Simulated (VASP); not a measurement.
# SnGeTe2 (R-3m) in VASP: further runs

SnGeTe2 is run at these levels: r2SCAN; tasks: single point.

All numbers are computed with VASP 6.6.1; they aren't measurements. Logs are shortened: lines on timing, memory, paths and dates and some standing lists are left out, and cuts for length are marked.

## Step 1: The cell of the first run

It takes space group R-3m (No. 166, trigonal). The conventional cell has a = 4.318 Å, b = 4.318 Å, c = 21.227 Å, α = 90.00°, β = 90.00°, γ = 120.00°. Ge (site symmetry -3m) has 6 Te at 2.99 Å within 3.9 Å. Within 4.1 Å of Sn (site symmetry -3m) lie 6 Te at 3.13 Å. Te (site symmetry 3m) has 3 Ge at 2.99 Å and 3 Sn at 3.13 Å within 3.9 Å.

## Step 2: Single point, r2SCAN (28.56 Å³/atom)

POSCAR

```
SnGeTe2
1.0
    2.1589346382      1.2464614945      7.0757195980
   -2.1589346382      1.2464614945      7.0757195980
    0.0000000000     -2.4929229890      7.0757195980
Ge Sn Te
1 1 2
Direct
    1.0000000000      0.0000000000      0.0000000000
    0.5000000000      0.5000000000      0.5000000000
    0.2557924949      0.2557924949      0.2557924949
    0.7442075051      0.7442075051      0.7442075051
```

INCAR.step1

```
ALGO = Normal
EDIFF = 1E-4
ENCUT = 520
GGA = PE
ISMEAR = 0
LASPH = True
LCHARG = False
LREAL = False
LWAVE = True
NBANDS = 28
NELM = 60
PREC = Accurate
SIGMA = 0.01
```

INCAR.step2

```
ALGO = Normal
EDIFF = 1E-7
ENCUT = 520
ISIF = 2
ISMEAR = 0
ISTART = 1
LASPH = True
LCHARG = False
LMIXTAU = True
LREAL = False
LWAVE = False
METAGGA = R2SCAN
NBANDS = 28
NELM = 60
PREC = Accurate
SIGMA = 0.01
```

KPOINTS

```
k-points
0
Gamma
  6 6 6
```

Potentials or basis: VASP PAW PBE potentials, release 64 (Ge_d, Sn_d, Te).

Command:

```sh
> cat potpaw_PBE.64/Ge_d/POTCAR potpaw_PBE.64/Sn_d/POTCAR potpaw_PBE.64/Te/POTCAR > POTCAR
> cp INCAR.step1 INCAR
> mpirun -np 1 vasp_std > vasp.out
> cp INCAR.step2 INCAR
> mpirun -np 1 vasp_std > vasp.out
```

OUTCAR:

```text
EDIFF = 1E-7
   ENCUT = 520
   ISIF = 2
   ISMEAR = 0
   ISTART = 1
   LASPH = True
   LREAL = False
   METAGGA = R2SCAN
   NELM = 60
   PREC = Accurate

 ion  position               nearest neighbor table
   1  0.000  0.000  0.000-   4 2.99   3 2.99   4 2.99   4 2.99   3 2.99   3 2.99
   2  0.500  0.500  0.500-   3 3.13   4 3.13   3 3.13   3 3.13   4 3.13   4 3.13
   3  0.256  0.256  0.256-   1 2.99   1 2.99   1 2.99   2 3.13   2 3.13   2 3.13
   4  0.744  0.744  0.744-   1 2.99   1 2.99   1 2.99   2 3.13   2 3.13   2 3.13

  LATTYP: Found a trigonal (rhomboedric) cell.
 ALAT       =     7.5020312489
 COS(alpha) =     0.8343653301

  Lattice vectors:

 A1 = (   2.1589346382,   1.2464614945,   7.0757195980)
 A2 = (  -2.1589346382,   1.2464614945,   7.0757195980)
 A3 = (   0.0000000000,  -2.4929229890,   7.0757195980)

Analysis of symmetry for initial positions (statically):
=====================================================================
 Subroutine PRICEL returns:
 Original cell was already a primitive cell.

 Routine SETGRP: Setting up the symmetry group for a
 trigonal (rhombohedral) supercell.

 Subroutine GETGRP returns: Found 12 space group operations
 (whereof 12 operations were pure point group operations)
 out of a pool of 12 trial point group operations.

The static configuration has the point symmetry D_3d.

Analysis of symmetry for dynamics (positions and initial velocities):
=====================================================================
 Subroutine PRICEL returns:
 Original cell was already a primitive cell.

 Routine SETGRP: Setting up the symmetry group for a
 trigonal (rhombohedral) supercell.

 Subroutine GETGRP returns: Found 12 space group operations
 (whereof 12 operations were pure point group operations)
 out of a pool of 12 trial point group operations.

The dynamic configuration has the point symmetry D_3d.

 Subroutine INISYM returns: Found 12 space group operations
 (whereof 12 operations are pure point group operations),
 and found     1 'primitive' translations

----------------------------------------------------------------------------------------

                                     Primitive cell

  volume of cell :     114.2458

  direct lattice vectors                    reciprocal lattice vectors
     2.158934638  1.246461495  7.075719598     0.231595710  0.133711845  0.047109461
    -2.158934638  1.246461495  7.075719598    -0.231595710  0.133711845  0.047109461
     0.000000000 -2.492922989  7.075719598     0.000000000 -0.267423691  0.047109461

  length of vectors
     7.502031249  7.502031249  7.502031249     0.271541400  0.271541400  0.271541400

  position of ions in fractional coordinates (direct lattice)
     0.000000000  0.000000000  0.000000000
     0.500000000  0.500000000  0.500000000
     0.255792495  0.255792495  0.255792495
     0.744207505  0.744207505  0.744207505

  ion indices of the primitive-cell ions
   primitive index   ion index
                 1           1
                 2           2
                 3           3
                 4           4

----------------------------------------------------------------------------------------

 KPOINTS: k-points

Automatic generation of k-mesh.
 Grid dimensions read from file:
 generate k-points for:    6    6    6

 Generating k-lattice:

  Cartesian coordinates                     Fractional coordinates (reciprocal lattice)
     0.038599285  0.022285308  0.007851577     0.166666667  0.000000000 -0.000000000
    -0.038599285  0.022285308  0.007851577     0.000000000  0.166666667 -0.000000000
     0.000000000 -0.044570615  0.007851577    -0.000000000 -0.000000000  0.166666667

  Length of vectors
     0.045256900  0.045256900  0.045256900

  Shift w.r.t. Gamma in fractional coordinates (k-lattice)
     0.000000000  0.000000000  0.000000000

 Subroutine IBZKPT returns following result:
 ===========================================

 Found     32 irreducible k-points:

 Following reciprocal coordinates:
            Coordinates               Weight
  0.000000  0.000000  0.000000      1.000000
  0.166667  0.000000 -0.000000      6.000000
  0.333333 -0.000000 -0.000000      6.000000
  0.500000 -0.000000  0.000000      3.000000
  0.166667  0.166667 -0.000000      6.000000
  0.333333  0.166667  0.000000     12.000000
[... 16 lines left out ...]
  0.500000  0.500000  0.166667      6.000000
 -0.333333  0.500000  0.166667     12.000000
 [... further k-points ...]
   k-points           NKPTS =     32   k-points in BZ     NKDIM =     32   number of bands    NBANDS=     28
   number of dos      NEDOS =    301   number of ions     NIONS =      4
   total plane-waves  NPLWV = 175616
   dimension x,y,z NGX =    56 NGY =   56 NGZ =   56
   dimension x,y,z NGXF=   112 NGYF=  112 NGZF=  112
   ions per type =               1   1   2
   NGX,Y,Z   is equivalent  to a cutoff of  12.41, 12.41, 12.41 a.u.
   NGXF,Y,Z  is equivalent  to a cutoff of  24.82, 24.82, 24.82 a.u.
 SYSTEM =  unknown system
   PREC   = accura    normal or accurate (medium, high low for compatibility)
   ISTART =      1    job   : 0-new  1-cont  2-samecut
   ICHARG =      0    charge: 1-file 2-atom 10-const
   ISPIN  =      1    spin polarized calculation?
   LNONCOLLINEAR =      F non collinear calculations
   LSORBIT =      F    spin-orbit coupling
   LASPH  =      T    aspherical Exc in radial PAW
   ENCUT  =  520.0 eV  38.22 Ry    6.18 a.u.  13.95 13.95 13.95*2*pi/ulx,y,z
   NELM   =     60;   NELMIN=  2; NELMDL=  0     # of ELM steps
   EDIFF  = 0.1E-06   stopping-criterion for ELM
   LREAL  =      F    real-space projection
   EDIFFG = 0.1E-05   stopping-criterion for IOM
   NSW    =      0    number of steps for IOM
   IBRION =     -1    ionic relax: 0-MD 1-quasi-New 2-CG
   NFREE  =      0    steps in history (QN), initial steepest desc. (CG)
   ISIF   =      2    stress and relaxation
   ISYM   =      2    0-nonsym 1-usesym 2-fastsym
   POTIM  = 0.5000    time-step for ionic-motion
   TEBEG  =    0.0;   TEEND  =   0.0 temperature during run
   PSTRESS=    0.0 pullay stress
   NELECT =      40.0000    total number of electrons
   NUPDOWN=      -1.0000    fix difference up-down
   EMIN   =  10.00;   EMAX   =-10.00  energy-range for DOS
   EFERMI =   0.00;   METHOD = LEGACY
   ISMEAR =     0;   SIGMA  =   0.01  broadening in eV -4-tet -1-fermi 0-gaus
   EFERMI_NEDOS =   21; number of points for ismear=-14 and -15
   IALGO  =     38    algorithm
   IMIX   =      4    mixing-type and parameters
     AMIX     =   0.40;   BMIX     =  1.00
     AMIX_MAG =   1.60;   BMIX_MAG =  1.00
  volume/ion in A,a.u.               =      28.56       192.74
  Fermi-wavevector in a.u.,A,eV,Ry     =   1.153847  2.180454 18.114280  1.331362
  Thomas-Fermi vector in A             =   2.290488
   LORBIT       =      0    0 simple, 1 ext, 2 COOP (PROOUT), +10 PAW based schemes
   METAGGA = R2SCAN    functional components
   LHFCALC =     F    Hartree Fock is set to
   AEXX    =    0.0000 exact exchange contribution
   IVDW    =     0    specifies the selected vdW correction
   LEPSILON=     F    determine dielectric tensor
   LRPA    =     F    only Hartree local field effects (RPA)
 non-spin polarized calculation
 Gauss-broadening in eV      SIGMA  =   0.01
  energy-cutoff  :      520.00
  volume of cell :      114.25
 maximum number of plane-waves:      3094
   NGX = 27   NGY = 27   NGZ = 27

 number of electron      40.0000000 magnetization

 Free energy of the ion-electron system (eV)
  ---------------------------------------------------
  ext. energy  EPLUGINS =         0.00000000
  ---------------------------------------------------
  free energy    TOTEN  =       -89.92135335 eV

  energy without entropy =      -89.92135335  energy(sigma->0) =      -89.92135335

 E-fermi :   6.9310     XC(G=0): -10.3423

 val. band max:        6.8688298372   @ k =   0.0000   0.0000   0.0000
 cond. band min:       6.9901423464   @ k =   0.5000   0.5000   0.0000
 fundamental gap:      0.1213125092
 Fermi energy:         6.9310056516

 k-point     1 :       0.0000    0.0000    0.0000
  band No.  band energies     occupation
      1     -19.1444      2.00000
      2     -19.1444      2.00000
      3     -19.1336      2.00000
      4     -19.1336      2.00000
      5     -19.1306      2.00000
      6     -15.8398      2.00000
[... 20 lines left out ...]
     27      12.0491      0.00000
     28      12.0900      0.00000

 k-point     2 :       0.1667    0.0000   -0.0000
  band No.  band energies     occupation
      1     -19.1449      2.00000
      2     -19.1440      2.00000
      3     -19.1338      2.00000
      4     -19.1335      2.00000
      5     -19.1303      2.00000
      6     -15.8425      2.00000
[... 20 lines left out ...]
     27      11.4543      0.00000
     28      12.9700      0.00000

 k-point     3 :       0.3333   -0.0000   -0.0000
  band No.  band energies     occupation
      1     -19.1461      2.00000
      2     -19.1432      2.00000
      3     -19.1342      2.00000
      4     -19.1331      2.00000
      5     -19.1296      2.00000
      6     -15.8484      2.00000
[... 20 lines left out ...]
     27      12.4981      0.00000
     28      12.6429      0.00000

 k-point     4 :       0.5000   -0.0000    0.0000
  band No.  band energies     occupation
      1     -19.1467      2.00000
      2     -19.1429      2.00000
      3     -19.1344      2.00000
      4     -19.1329      2.00000
      5     -19.1292      2.00000
      6     -15.8515      2.00000
[... 578 lines left out ...]
     27      13.1930      0.00000
     28      13.5003      0.00000

 k-point    23 :       0.5000    0.5000    0.1667
  band No.  band energies     occupation
      1     -19.1461      2.00000
      2     -19.1432      2.00000
      3     -19.1342      2.00000
      4     -19.1331      2.00000
      5     -19.1296      2.00000
      6     -15.8483      2.00000
[... 20 lines left out ...]
     27      11.9213      0.00000
     28      13.6192      0.00000

 k-point    24 :      -0.3333    0.5000    0.1667
  band No.  band energies     occupation
      1     -19.1461      2.00000
      2     -19.1436      2.00000
      3     -19.1341      2.00000
      4     -19.1332      2.00000
      5     -19.1293      2.00000
      6     -15.8482      2.00000
[... 20 lines left out ...]
     27      12.4211      0.00000
     28      13.2538      0.00000

 [... further k-points ...]

------------------------ aborting loop because EDIFF is reached ----------------------------------------

  FORCE on cell =-STRESS in cart. coord.  units (eV):
  Direction    XX          YY          ZZ          XY          YZ          ZX
  --------------------------------------------------------------------------------------
  -------------------------------------------------------------------------------------
  Total        1.1089075      1.1089075      1.1163451      0.0000000      0.0000000      0.0000000
  in kB       15.5512638     15.5512638     15.6555680      0.0000000      0.0000000      0.0000000
  external PRESSURE =      15.5860319 kB  Pullay stress =       0.0000000 kB

 VOLUME and BASIS-vectors are now :
 -----------------------------------------------------------------------------
  energy-cutoff  :      520.00
  volume of cell :      114.25
      direct lattice vectors                 reciprocal lattice vectors
     2.158934638  1.246461495  7.075719598     0.231595710  0.133711845  0.047109461
    -2.158934638  1.246461495  7.075719598    -0.231595710  0.133711845  0.047109461
     0.000000000 -2.492922989  7.075719598     0.000000000 -0.267423691  0.047109461

 POSITION                                       TOTAL-FORCE (eV/Angst)
 -----------------------------------------------------------------------------------
      0.00000      0.00000      0.00000         0.000000      0.000000      0.000000
      0.00000      0.00000     10.61358         0.000000      0.000000     -0.000000
      0.00000      0.00000      5.42975         0.000000      0.000000      0.015884
      0.00000      0.00000     15.79741         0.000000     -0.000000     -0.015884
 -----------------------------------------------------------------------------------
    total drift:                               -0.000000     -0.000000      0.000000

  FREE ENERGIE OF THE ION-ELECTRON SYSTEM (eV)
  ---------------------------------------------------
  free  energy   TOTEN  =       -89.9213533453 eV

  energy  without entropy=      -89.9213533453  energy(sigma->0) =      -89.92135335
```

Run time: 8.1 min. Hardware: 1 thread of Intel Xeon 6975P-C (Granite Rapids), shared host; peak memory 0.51 GiB.

What came out:

```
Free energy            : -89.9214 eV
Pressure               : 1.6 GPa
Largest force          : 0.016 eV/Å
Band gap on the k mesh : 0.12 eV (least direct gap 0.17 eV)
```

Forces in eV/Å, atoms in the order of the input:
```
Ge   0.000  0.000  0.000
Sn   0.000  0.000  0.000
Te   0.000  0.000  0.016
Te   0.000  0.000 -0.016
```

Caveat: the PAW data sets were made with another functional, which shifts forces and pressure a little; spin-orbit coupling is left out, which moves the levels of the heavy elements. A k mesh can miss the band edges.

## Step 3: Single point, r2SCAN

This run uses another cell than the first one, of 29.44 Å³/atom.

POSCAR

```
SnGeTe2
1.0
    2.1809661051      1.2591813679      7.1479258055
   -2.1809661051      1.2591813679      7.1479258055
    0.0000000000     -2.5183627358      7.1479258055
Ge Sn Te
1 1 2
Direct
    1.0000000000      0.0000000000      0.0000000000
    0.5000000000      0.5000000000      0.5000000000
    0.2557924949      0.2557924949      0.2557924949
    0.7442075051      0.7442075051      0.7442075051
```

INCAR.step1

```
PREC = Accurate
ENCUT = 520
ISMEAR = 0
SIGMA = 0.01
LREAL = F
LASPH = T
NELM = 60
NBANDS = 28
GGA = PE
ALGO = Normal
EDIFF = 1E-4
LWAVE = T
LCHARG = F
```

INCAR.step2

```
PREC = Accurate
ENCUT = 520
EDIFF = 1E-6
ISMEAR = 0
SIGMA = 0.01
LREAL = F
LASPH = T
NELM = 60
ALGO = Normal
ISIF = 2
LWAVE = F
LCHARG = F
METAGGA = R2SCAN
LMIXTAU = T
NBANDS = 28
ISTART = 1
```

KPOINTS

```
regular mesh
0
Gamma
  6 6 6
```

Potentials or basis: VASP PAW PBE potentials, release 64 (Ge_d, Sn_d, Te).

Command:

```sh
> cat potpaw_PBE.64/Ge_d/POTCAR potpaw_PBE.64/Sn_d/POTCAR potpaw_PBE.64/Te/POTCAR > POTCAR
> cp INCAR.step1 INCAR
> mpirun -np 1 vasp_std > vasp.out
> cp INCAR.step2 INCAR
> mpirun -np 1 vasp_std > vasp.out
```

It took 6 min on 1 thread of Intel Xeon 6975P-C (Granite Rapids), shared host; peak memory 0.52 GiB.

The run converged. Its results:

| Property | Result |
| --- | --- |
| Free energy | -89.9387 eV |
| Pressure | 0.0 GPa |
| Largest force | 0.007 eV/Å |
| Band gap on the k mesh | 0.25 eV (least direct gap 0.29 eV) |

Forces in eV/Å, atoms in the order of the input:
```
Ge   0.000  0.000  0.000
Sn   0.000  0.000  0.000
Te   0.000  0.000  0.007
Te   0.000  0.000 -0.007
```

Levels at points of the mesh, in eV from the valence-band top:
```tsv
k point	band 18	band 19	band 20	band 21	band 22	band 23
(0.00, 0.00, 0.00)	-1.81	-1.81	0.00	0.31	0.31	0.37
(0.50, 0.00, 0.00)	-2.98	-2.82	-2.45	2.73	2.84	3.05
(0.50, 0.50, 0.00)	-1.80	-1.78	-0.04	0.25	0.30	0.37
(0.50, 0.50, 0.50)	-2.03	-1.46	-0.46	1.41	1.41	1.74
```

Caveat: the PAW data sets were made with another functional, which shifts forces and pressure a little; spin-orbit coupling is left out, which moves the levels of the heavy elements. A k mesh can miss the band edges.

## Step 4: Single point, r2SCAN (30.33 Å³/atom)

This run uses another cell than the first one, of 30.33 Å³/atom.

POSCAR

```
SnGeTe2
1.0
    2.2025612334      1.2716493210      7.2187019510
   -2.2025612334      1.2716493210      7.2187019510
    0.0000000000     -2.5432986420      7.2187019510
Ge Sn Te
1 1 2
Direct
    1.0000000000      0.0000000000      0.0000000000
    0.5000000000      0.5000000000      0.5000000000
    0.2557924949      0.2557924949      0.2557924949
    0.7442075051      0.7442075051      0.7442075051
```

INCAR.step1

```
SYSTEM = SnGeTe2
PREC = Accurate
ENCUT = 520
ISMEAR = 0
SIGMA = 0.01
LREAL = .FALSE.
LASPH = .TRUE.
NELM = 60
NBANDS = 28
GGA = PE
ALGO = Normal
EDIFF = 1E-4
LWAVE = .TRUE.
LCHARG = .FALSE.
```

INCAR.step2

```
SYSTEM = SnGeTe2
PREC = Accurate
ENCUT = 520
EDIFF = 1E-7
ISMEAR = 0
SIGMA = 0.01
LREAL = .FALSE.
LASPH = .TRUE.
NELM = 60
ALGO = Normal
ISIF = 2
LWAVE = .FALSE.
LCHARG = .FALSE.
METAGGA = R2SCAN
LMIXTAU = .TRUE.
NBANDS = 28
ISTART = 1
```

KPOINTS

```
regular mesh
0
G
  6 6 6
  0 0 0
```

Command:

```sh
> cat potpaw_PBE.64/Ge_d/POTCAR potpaw_PBE.64/Sn_d/POTCAR potpaw_PBE.64/Te/POTCAR > POTCAR
> cp INCAR.step1 INCAR
> mpirun -np 1 vasp_std > vasp.out
> cp INCAR.step2 INCAR
> mpirun -np 1 vasp_std > vasp.out
```

Wall time 9.1 min (1 thread of Intel Xeon 6975P-C (Granite Rapids), shared host); peak memory 0.6 GiB.

The run converged. Its results:

```yaml
Free_energy: -89.9237 eV
Pressure: -1.4 GPa
Band_gap_on_the_k_mesh: 0.36 eV (least direct gap 0.40 eV)
```

Levels at points of the mesh, in eV from the valence-band top:
| k point | band 17 | band 18 | band 19 | band 20 | band 21 | band 22 | band 23 | band 24 |
| --- | --- | --- | --- | --- | --- | --- | --- | --- |
| (0.00, 0.00, 0.00) | -2.07 | -1.67 | -1.67 | 0.00 | 0.42 | 0.42 | 0.44 | 3.54 |
| (0.50, 0.00, 0.00) | -3.26 | -2.79 | -2.68 | -2.33 | 2.75 | 2.86 | 3.03 | 3.07 |
| (0.50, 0.50, 0.00) | -3.73 | -1.66 | -1.64 | -0.04 | 0.36 | 0.41 | 0.44 | 2.84 |
| (0.50, 0.50, 0.50) | -1.89 | -1.89 | -1.41 | -0.44 | 1.49 | 1.49 | 1.76 | 1.95 |

Caveat: the PAW data sets were made with another functional, which shifts forces and pressure a little; spin-orbit coupling is left out, which moves the levels of the heavy elements. A k mesh can miss the band edges.

## Step 5: Summary

| cell | gap on the mesh (eV) | pressure (GPa) | largest force (eV/Å) |
| --- | --- | --- | --- |
| a = 7.502 Å, angles 33.5°, 4 atoms | 0.12 | 1.6 | 0.02 |
| a = 7.579 Å, angles 33.5°, 4 atoms | 0.25 | 0.0 | 0.01 |
| a = 7.654 Å, angles 33.5°, 4 atoms | 0.36 | -1.4 | - |

Alike in all rows: task single point; level r2SCAN; potentials or basis VASP PAW PBE potentials, release 64 (Ge_d, Sn_d, Te); no spin polarisation; k mesh 6 × 6 × 6; cutoff (eV) 520; smearing gaussian 0.01 eV.

Caveats: the PAW data sets were made with another functional, which shifts forces and pressure a little; spin-orbit coupling is left out, which moves the levels of the heavy elements.

Absolute energies hang on the potentials; compare differences alone.
